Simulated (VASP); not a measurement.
# Si2Ge (P-3m1) in VASP: notebook

Aim: see how the results for Si2Ge move with the level of theory and the settings. Levels: PBE, r2SCAN. Tasks: single point.

Program: VASP 6.6.1. These are calculated values, not measurements. Logs are shortened: lines on timing, memory, paths and dates and some standing lists are left out, and cuts for length are marked.

### 1 The cell of the first run

It takes space group P-3m1 (No. 164, trigonal). Conventional cell: a = 3.899 Å, b = 3.899 Å, c = 9.554 Å, α = 90.00°, β = 90.00°, γ = 120.00°. Within 3.1 Å of Si (site symmetry 3m) lie 3 Si at 2.38 Å and 1 Ge at 2.40 Å. Within 3.1 Å of Si (site symmetry 3m) lie 4 Si at 2.36 to 2.38 Å. Ge (site symmetry 3m) has 1 Si at 2.40 Å and 3 Ge at 2.41 Å within 3.2 Å.

### 2 Single point, PBE

File INCAR:

```
  PREC = Accurate
  ENCUT = 520
  EDIFF = 1E-6
  ISMEAR = -1
  SIGMA = 0.02
  LREAL = F
  LASPH = T
  NELM = 80
  ALGO = Normal
  ISIF = 2
  LWAVE = F
  LCHARG = T
  GGA = PE
  LELF = T
  LVHAR = T
  NBANDS = 31
```

File KPOINTS:

```
Automatic mesh
0
Gamma
  12 12 4
```

File POSCAR:

```
Si2Ge
1.0
    3.8994911291      0.0000000000      0.0000000000
   -1.9497455645      3.3770583796      0.0000000000
    0.0000000000      0.0000000000      9.5539021419
Si Ge
4 2
Direct
    0.3333333333      0.6666666667      0.7034775588
    0.0000000000      0.0000000000      0.3763791991
    0.0000000000      0.0000000000      0.6236208009
    0.6666666667      0.3333333333      0.2965224412
    0.6666666667      0.3333333333      0.0454279632
    0.3333333333      0.6666666667      0.9545720368
```

Potentials or basis: VASP PAW PBE potentials, release 64 (Si, Ge_d).

Run with:

```
> cat potpaw_PBE.64/Si/POTCAR potpaw_PBE.64/Ge_d/POTCAR > POTCAR
> mpirun -np 1 vasp_std > vasp.out
```

OUTCAR:

```text
PREC = Accurate
   ENCUT = 520
   EDIFF = 1E-6
   ISMEAR = -1
   LREAL = F
   LASPH = T
   NELM = 80
   ISIF = 2
   GGA = PE

 ion  position               nearest neighbor table
   1  0.333  0.667  0.703-   3 2.38   3 2.38   3 2.38   6 2.40
   2  0.000  0.000  0.376-   3 2.36   4 2.38   4 2.38   4 2.38
   3  0.000  0.000  0.624-   2 2.36   1 2.38   1 2.38   1 2.38
   4  0.667  0.333  0.297-   2 2.38   2 2.38   2 2.38   5 2.40
   5  0.667  0.333  0.045-   4 2.40   6 2.41   6 2.41   6 2.41
   6  0.333  0.667  0.955-   1 2.40   5 2.41   5 2.41   5 2.41

  LATTYP: Found a hexagonal cell.
 ALAT       =     3.8994911291
 C/A-ratio  =     2.4500381782

  Lattice vectors:

 A1 = (   3.8994911291,   0.0000000000,   0.0000000000)
 A2 = (  -1.9497455645,   3.3770583796,   0.0000000000)
 A3 = (   0.0000000000,   0.0000000000,   9.5539021419)

Analysis of symmetry for initial positions (statically):
=====================================================================
 Subroutine PRICEL returns:
 Original cell was already a primitive cell.

 Routine SETGRP: Setting up the symmetry group for a
 hexagonal supercell.

 Subroutine GETGRP returns: Found 12 space group operations
 (whereof 12 operations were pure point group operations)
 out of a pool of 24 trial point group operations.

The static configuration has the point symmetry D_3d.

Analysis of symmetry for dynamics (positions and initial velocities):
=====================================================================
 Subroutine PRICEL returns:
 Original cell was already a primitive cell.

 Routine SETGRP: Setting up the symmetry group for a
 hexagonal supercell.

 Subroutine GETGRP returns: Found 12 space group operations
 (whereof 12 operations were pure point group operations)
 out of a pool of 24 trial point group operations.

The dynamic configuration has the point symmetry D_3d.

 Subroutine INISYM returns: Found 12 space group operations
 (whereof 12 operations are pure point group operations),
 and found     1 'primitive' translations

----------------------------------------------------------------------------------------

                                     Primitive cell

  volume of cell :     125.8135

  direct lattice vectors                    reciprocal lattice vectors
     3.899491129  0.000000000  0.000000000     0.256443717  0.148057849  0.000000000
    -1.949745564  3.377058380  0.000000000     0.000000000  0.296115698  0.000000000
     0.000000000  0.000000000  9.553902142     0.000000000  0.000000000  0.104669274

  length of vectors
     3.899491129  3.899491129  9.553902142     0.296115698  0.296115698  0.104669274

  position of ions in fractional coordinates (direct lattice)
     0.333333333  0.666666667  0.703477559
     0.000000000  0.000000000  0.376379199
     0.000000000  0.000000000  0.623620801
     0.666666667  0.333333333  0.296522441
     0.666666667  0.333333333  0.045427963
     0.333333333  0.666666667  0.954572037

  ion indices of the primitive-cell ions
   primitive index   ion index
                 1           1
                 2           2
                 3           3
                 4           4
                 5           5
                 6           6

----------------------------------------------------------------------------------------

 KPOINTS: Automatic mesh

Automatic generation of k-mesh.
 Grid dimensions read from file:
 generate k-points for:   12   12    4

 Generating k-lattice:

  Cartesian coordinates                     Fractional coordinates (reciprocal lattice)
     0.021370310  0.012338154  0.000000000     0.083333333 -0.000000000  0.000000000
     0.000000000  0.024676308  0.000000000     0.000000000  0.083333333  0.000000000
     0.000000000  0.000000000  0.026167318     0.000000000  0.000000000  0.250000000

  Length of vectors
     0.024676308  0.024676308  0.026167318

  Shift w.r.t. Gamma in fractional coordinates (k-lattice)
     0.000000000  0.000000000  0.000000000

 Subroutine IBZKPT returns following result:
 ===========================================

 Found     69 irreducible k-points:

 Following reciprocal coordinates:
            Coordinates               Weight
  0.000000  0.000000  0.000000      1.000000
  0.083333  0.000000  0.000000      6.000000
  0.166667  0.000000  0.000000      6.000000
  0.250000  0.000000  0.000000      6.000000
  0.333333  0.000000  0.000000      6.000000
  0.416667  0.000000  0.000000      6.000000
[... 16 lines left out ...]
  0.166667  0.000000  0.250000      6.000000
  0.000000  0.166667  0.250000      6.000000
 [... further k-points ...]
   k-points           NKPTS =     69   k-points in BZ     NKDIM =     69   number of bands    NBANDS=     31
   number of dos      NEDOS =    301   number of ions     NIONS =      6
   total plane-waves  NPLWV =  64800
   dimension x,y,z NGX =    30 NGY =   30 NGZ =   72
   dimension x,y,z NGXF=    60 NGYF=   60 NGZF=  144
   ions per type =               4   2
   NGX,Y,Z   is equivalent  to a cutoff of  12.79, 12.79, 12.53 a.u.
   NGXF,Y,Z  is equivalent  to a cutoff of  25.58, 25.58, 25.06 a.u.
 SYSTEM =  unknown system
   PREC   = accura    normal or accurate (medium, high low for compatibility)
   ISTART =      0    job   : 0-new  1-cont  2-samecut
   ICHARG =      2    charge: 1-file 2-atom 10-const
   ISPIN  =      1    spin polarized calculation?
   LNONCOLLINEAR =      F non collinear calculations
   LSORBIT =      F    spin-orbit coupling
   LASPH  =      T    aspherical Exc in radial PAW
   ENCUT  =  520.0 eV  38.22 Ry    6.18 a.u.   7.25  7.25 17.76*2*pi/ulx,y,z
   NELM   =     80;   NELMIN=  2; NELMDL= -5     # of ELM steps
   EDIFF  = 0.1E-05   stopping-criterion for ELM
   LREAL  =      F    real-space projection
[... 7 lines left out ...]
   TEBEG  =    0.0;   TEEND  =   0.0 temperature during run
   PSTRESS=    0.0 pullay stress
   NELECT =      44.0000    total number of electrons
   NUPDOWN=      -1.0000    fix difference up-down
   EMIN   =  10.00;   EMAX   =-10.00  energy-range for DOS
   EFERMI =   0.00;   METHOD = LEGACY
   ISMEAR =    -1;   SIGMA  =   0.02  broadening in eV -4-tet -1-fermi 0-gaus
   EFERMI_NEDOS =   21; number of points for ismear=-14 and -15
   IALGO  =     38    algorithm
   IMIX   =      4    mixing-type and parameters
     AMIX     =   0.40;   BMIX     =  1.00
     AMIX_MAG =   1.60;   BMIX_MAG =  1.00
  volume/ion in A,a.u.               =      20.97       141.51
  Fermi-wavevector in a.u.,A,eV,Ry     =   1.153409  2.179627 18.100539  1.330352
  Thomas-Fermi vector in A             =   2.290053
   LORBIT       =      0    0 simple, 1 ext, 2 COOP (PROOUT), +10 PAW based schemes
   GGA     = PE    functional components
   LHFCALC =     F    Hartree Fock is set to
   AEXX    =    0.0000 exact exchange contribution
   IVDW    =     0    specifies the selected vdW correction
   LEPSILON=     F    determine dielectric tensor
   LRPA    =     F    only Hartree local field effects (RPA)
 non-spin polarized calculation
  energy-cutoff  :      520.00
  volume of cell :      125.81
 maximum number of plane-waves:      3432
 NGX is ok and might be reduce to    30
   NGX = 15   NGY = 15   NGZ = 35

 number of electron      43.9999985 magnetization

 Free energy of the ion-electron system (eV)
  ---------------------------------------------------
  ext. energy  EPLUGINS =         0.00000000
  ---------------------------------------------------
  free energy    TOTEN  =       -30.60910478 eV

  energy without entropy =      -30.60910467  energy(sigma->0) =      -30.60910472

 E-fermi :   5.8295     XC(G=0):  -9.5851

 val. band max:        5.6244725632   @ k =   0.0000   0.0000   0.0000
 cond. band min:       6.0567399179   @ k =   0.0000   0.4167   0.2500
 fundamental gap:      0.4322673547
 Fermi energy:         5.8294652361

 k-point     1 :       0.0000    0.0000    0.0000
  band No.  band energies     occupation
      1     -18.9374      2.00000
      2     -18.9374      2.00000
      3     -18.8516      2.00000
      4     -18.8516      2.00000
      5     -18.7762      2.00000
      6     -18.7699      2.00000
[... 23 lines left out ...]
     30       8.7106      0.00000
     31       9.5270      0.00000

 k-point     2 :       0.0833    0.0000    0.0000
  band No.  band energies     occupation
      1     -18.9393      2.00000
      2     -18.9375      2.00000
      3     -18.8491      2.00000
      4     -18.8464      2.00000
      5     -18.7742      2.00000
      6     -18.7718      2.00000
[... 23 lines left out ...]
     30       8.9182      0.00000
     31       9.4919      0.00000

 k-point     3 :       0.1667    0.0000    0.0000
  band No.  band energies     occupation
      1     -18.9432      2.00000
      2     -18.9364      2.00000
      3     -18.8443      2.00000
      4     -18.8331      2.00000
      5     -18.7804      2.00000
      6     -18.7647      2.00000
[... 23 lines left out ...]
     30       9.7300      0.00000
     31       9.9357      0.00000

 k-point     4 :       0.2500    0.0000    0.0000
  band No.  band energies     occupation
      1     -18.9470      2.00000
      2     -18.9317      2.00000
      3     -18.8416      2.00000
      4     -18.8158      2.00000
      5     -18.7952      2.00000
      6     -18.7479      2.00000
[... 635 lines left out ...]
     30       9.1396      0.00000
     31       9.4733      0.00000

 k-point    23 :       0.1667    0.0000    0.2500
  band No.  band energies     occupation
      1     -18.9433      2.00000
      2     -18.9364      2.00000
      3     -18.8443      2.00000
      4     -18.8331      2.00000
      5     -18.7805      2.00000
      6     -18.7647      2.00000
[... 23 lines left out ...]
     30       9.5608      0.00000
     31      10.0958      0.00000

 k-point    24 :       0.0000    0.1667    0.2500
  band No.  band energies     occupation
      1     -18.9433      2.00000
      2     -18.9364      2.00000
      3     -18.8443      2.00000
      4     -18.8332      2.00000
      5     -18.7805      2.00000
      6     -18.7647      2.00000
[... 23 lines left out ...]
     30       9.6959      0.00000
     31      10.1398      0.00000

 [... further k-points ...]

------------------------ aborting loop because EDIFF is reached ----------------------------------------

  FORCE on cell =-STRESS in cart. coord.  units (eV):
  Direction    XX          YY          ZZ          XY          YZ          ZX
  --------------------------------------------------------------------------------------
  -------------------------------------------------------------------------------------
  Total        1.4533169      1.4533169      1.4778552      0.0000000      0.0000000     -0.0000000
  in kB       18.5073235     18.5073235     18.8198079      0.0000000      0.0000000     -0.0000000
  external PRESSURE =      18.6114850 kB  Pullay stress =       0.0000000 kB

 VOLUME and BASIS-vectors are now :
 -----------------------------------------------------------------------------
  energy-cutoff  :      520.00
  volume of cell :      125.81
      direct lattice vectors                 reciprocal lattice vectors
     3.899491129  0.000000000  0.000000000     0.256443717  0.148057849  0.000000000
    -1.949745564  3.377058380  0.000000000     0.000000000  0.296115698  0.000000000
     0.000000000  0.000000000  9.553902142     0.000000000  0.000000000  0.104669274

 POSITION                                       TOTAL-FORCE (eV/Angst)
 -----------------------------------------------------------------------------------
     -0.00000      2.25137      6.72096        -0.000000      0.000000     -0.078143
      0.00000      0.00000      3.59589        -0.000000      0.000000      0.003455
      0.00000      0.00000      5.95801        -0.000000     -0.000000     -0.003455
      1.94975      1.12569      2.83295        -0.000000     -0.000000      0.078143
      1.94975      1.12569      0.43401        -0.000000      0.000000      0.083812
     -0.00000      2.25137      9.11989         0.000000     -0.000000     -0.083812
 -----------------------------------------------------------------------------------
    total drift:                               -0.000000      0.000000     -0.000000

  FREE ENERGIE OF THE ION-ELECTRON SYSTEM (eV)
  ---------------------------------------------------
  free  energy   TOTEN  =       -30.6091047837 eV

  energy  without entropy=      -30.6091046656  energy(sigma->0) =      -30.60910472
```

Wall time 3.1 min (1 thread of Intel Xeon Platinum 8488C (Sapphire Rapids), shared host); peak memory 0.37 GiB.

What came out:

```
Free energy            : -30.6091 eV
Pressure               : 1.9 GPa
Largest force          : 0.084 eV/Å
Band gap on the k mesh : 0.43 eV, indirect (least direct gap 1.01 eV)
```

Forces in eV/Å, atoms in the order of the input:
```
Si   0.000  0.000 -0.078
Si   0.000  0.000  0.003
Si   0.000  0.000 -0.003
Si   0.000  0.000  0.078
Ge   0.000  0.000  0.084
Ge   0.000  0.000 -0.084
```

A k mesh can miss the band edges. PBE gaps usually lie below the measured ones, often by a third to a half.

### 3 Single point, PBE

This run uses another cell than the first one, of 21.46 Å³/atom, 1.024 times its volume.

File INCAR:

```
SYSTEM = Si2Ge
ALGO = Normal ; EDIFF = 1E-6
ENCUT = 520 ; GGA = PE
ISIF = 2 ; ISMEAR = -1
LASPH = .TRUE. ; LCHARG = .TRUE.
LELF = .TRUE. ; LREAL = .FALSE.
LVHAR = .TRUE. ; LWAVE = .FALSE.
NBANDS = 31 ; NELM = 100
PREC = Accurate ; SIGMA = 0.02
```

File KPOINTS:

```
k-points
0
G
  12 12 4
  0 0 0
```

File POSCAR:

```
Si2Ge
1.0
    3.9292853524      0.0000000000      0.0000000000
   -1.9646426762      3.4028609339      0.0000000000
    0.0000000000      0.0000000000      9.6312488920
Si Ge
4 2
Direct
    0.3333333333      0.6666666667      0.7024777732
    0.0000000000      0.0000000000      0.3767465407
    0.0000000000      0.0000000000      0.6232534593
    0.6666666667      0.3333333333      0.2975222268
    0.6666666667      0.3333333333      0.0460959866
    0.3333333333      0.6666666667      0.9539040134
```

Potentials or basis: VASP PAW PBE potentials, release 64 (Si, Ge_d).

Run with:

```
> cat potpaw_PBE.64/Si/POTCAR potpaw_PBE.64/Ge_d/POTCAR > POTCAR
> mpirun -np 1 vasp_std > vasp.out
```

Wall time 2.9 min (1 thread of Intel Xeon Platinum 8488C (Sapphire Rapids), shared host); peak memory 0.38 GiB.

It converged, with:

* Free energy: -30.6271 eV
* Pressure: -0.1 GPa
* Band gap on the k mesh: 0.43 eV, indirect (least direct gap 0.91 eV)

Levels at points of the mesh, in eV from the valence-band top:
| k point | band 18 | band 19 | band 20 | band 21 | band 22 | band 23 | band 24 | band 25 | band 26 | band 27 |
| --- | --- | --- | --- | --- | --- | --- | --- | --- | --- | --- |
| (0.00, 0.00, 0.00) | -1.10 | -1.10 | -0.18 | 0.00 | 0.00 | 0.91 | 1.01 | 1.88 | 2.29 | 2.29 |
| (0.50, 0.00, 0.00) | -3.06 | -3.01 | -2.93 | -2.10 | -1.75 | 0.52 | 0.60 | 1.59 | 1.99 | 3.75 |
| (0.00, 0.00, 0.50) | -1.52 | -0.87 | -0.87 | -0.26 | -0.26 | 0.81 | 1.64 | 1.74 | 2.79 | 2.79 |
| (0.50, 0.00, 0.50) | -3.72 | -2.90 | -2.59 | -1.41 | -1.35 | 0.65 | 0.81 | 1.17 | 2.43 | 2.65 |

A k mesh can miss the band edges. As with any semilocal functional, this PBE gap is likely too small.

### 4 Single point, r2SCAN

File POSCAR:

```
Si2Ge
1.0
    3.8994911291      0.0000000000      0.0000000000
   -1.9497455645      3.3770583796      0.0000000000
    0.0000000000      0.0000000000      9.5539021419
Si Ge
4 2
Direct
    0.3333333333      0.6666666667      0.7034775588
    0.0000000000      0.0000000000      0.3763791991
    0.0000000000      0.0000000000      0.6236208009
    0.6666666667      0.3333333333      0.2965224412
    0.6666666667      0.3333333333      0.0454279632
    0.3333333333      0.6666666667      0.9545720368
```

File INCAR.step1:

```
PREC     = Accurate       # precision mode
ENCUT    = 520            # plane-wave cutoff, eV
ISMEAR   = -1             # smearing method
SIGMA    = 0.02           # smearing width, eV
LREAL    = F              # projectors in reciprocal space
LASPH    = T              # aspherical terms in the spheres
NELM     = 80             # most SCF steps
NBANDS   = 31             # bands
GGA      = PE             # functional
ALGO     = Normal         # electronic algorithm
EDIFF    = 1E-4           # SCF threshold, eV
LWAVE    = T              # write WAVECAR
LCHARG   = F              # write CHGCAR
```

File INCAR.step2:

```
PREC     = Accurate       # precision mode
ENCUT    = 520            # plane-wave cutoff, eV
EDIFF    = 1E-6           # SCF threshold, eV
ISMEAR   = -1             # smearing method
SIGMA    = 0.02           # smearing width, eV
LREAL    = F              # projectors in reciprocal space
LASPH    = T              # aspherical terms in the spheres
NELM     = 80             # most SCF steps
ALGO     = Normal         # electronic algorithm
ISIF     = 2              # what is computed and relaxed
LWAVE    = F              # write WAVECAR
LCHARG   = F              # write CHGCAR
METAGGA  = R2SCAN         # meta-GGA
LMIXTAU  = T            
NBANDS   = 31             # bands
ISTART   = 1
```

File KPOINTS:

```
regular mesh
0
Gamma
  12 12 4
```

Run with:

```
> cat potpaw_PBE.64/Si/POTCAR potpaw_PBE.64/Ge_d/POTCAR > POTCAR
> cp INCAR.step1 INCAR
> mpirun -np 1 vasp_std > vasp.out
> cp INCAR.step2 INCAR
> mpirun -np 1 vasp_std > vasp.out
```

Wall time 10 min (1 thread of Intel Xeon Platinum 8488C (Sapphire Rapids), shared host); peak memory 0.4 GiB.

It converged, with:

- Free energy: -62.7682 eV
- Pressure: -0.1 GPa
- Largest force: 0.015 eV/Å
- Band gap on the k mesh: 0.63 eV, indirect (least direct gap 1.30 eV)

Forces in eV/Å, atoms in the order of the input:
```
Si   0.000  0.000 -0.015
Si   0.000  0.000  0.001
Si   0.000  0.000 -0.001
Si   0.000  0.000  0.015
Ge   0.000  0.000  0.008
Ge   0.000  0.000 -0.008
```

Levels at points of the mesh, in eV from the valence-band top:
```csv
k point,band 20,band 21,band 22,band 23,band 24,band 25
"(0.00, 0.00, 0.00)",-0.15,0.00,0.00,1.30,1.46,2.52
"(0.50, 0.00, 0.00)",-3.06,-2.21,-1.91,0.73,0.80,1.89
"(0.00, 0.00, 0.50)",-0.88,-0.30,-0.30,1.23,2.09,2.15
"(0.50, 0.00, 0.50)",-2.78,-1.49,-1.44,0.87,1.23,1.39
```

Caveat: the PAW data sets were made with another functional, which shifts forces and pressure a little. r2SCAN opens gaps a little over a GGA but as a rule still falls short of measured ones.

(Part 1 of 2 ends here.)
